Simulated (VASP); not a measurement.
**Cr: single point with PBEsol**

Crystal: Cr.

```xyz
3
Lattice="4.2937 0.0000 0.0000 -2.1469 3.7185 0.0000 0.0000 0.0000 2.3177" Properties=species:S:1:pos:R:3 pbc="T T T"
Cr   -2.1469    3.7185    0.0000
Cr    0.0000    2.4790    1.1588
Cr    2.1469    1.2395    1.1588
```

This isn't the form of Cr at room conditions, which is bcc.

* Program: VASP 6.6.1
* Task: single point
* Functional: PBEsol
* Potentials or basis: VASP PAW PBE potentials, release 64 (Cr_pv)
* Cutoff: 520 eV
* k mesh: 10 × 10 × 16
* Occupations: fermi-dirac, width 0.1 eV
* Spin: no spin polarisation

```yaml
Pressure: -17.2 GPa
Band_gap_on_the_k_mesh: zero (bands 18 and 19 overlap by 0.65 eV)
```

Stress tensor (GPa, compression positive):
```
-16.92   0.00   0.00
  0.00 -16.92   0.00
  0.00   0.00 -17.75
```

Levels at points of the mesh, in eV from the Fermi level:
```tsv
k point	band 16	band 17	band 18	band 19	band 20	band 21
(0.00, 0.00, 0.00)	-1.98	-1.72	-0.30	-0.30	1.25	1.25
(0.50, 0.00, 0.00)	-1.70	-1.52	0.34	0.72	1.27	1.38
(0.00, 0.00, 0.50)	-0.86	-0.86	0.07	0.07	1.46	1.46
(0.50, 0.00, 0.50)	-1.20	-0.17	-0.09	0.81	0.84	1.44
```

It took 47 s on 1 thread of AMD EPYC 9R45 96-Core Processor (Zen 5), with other jobs on the host, peak memory 0.18 GiB.

Caveat: the cell stands under tension; the PAW data sets were made with another functional, which shifts forces and pressure a little; the run has no spin polarisation. Spin polarisation is off, so any magnetic state and its effect on volume and gap are missing.
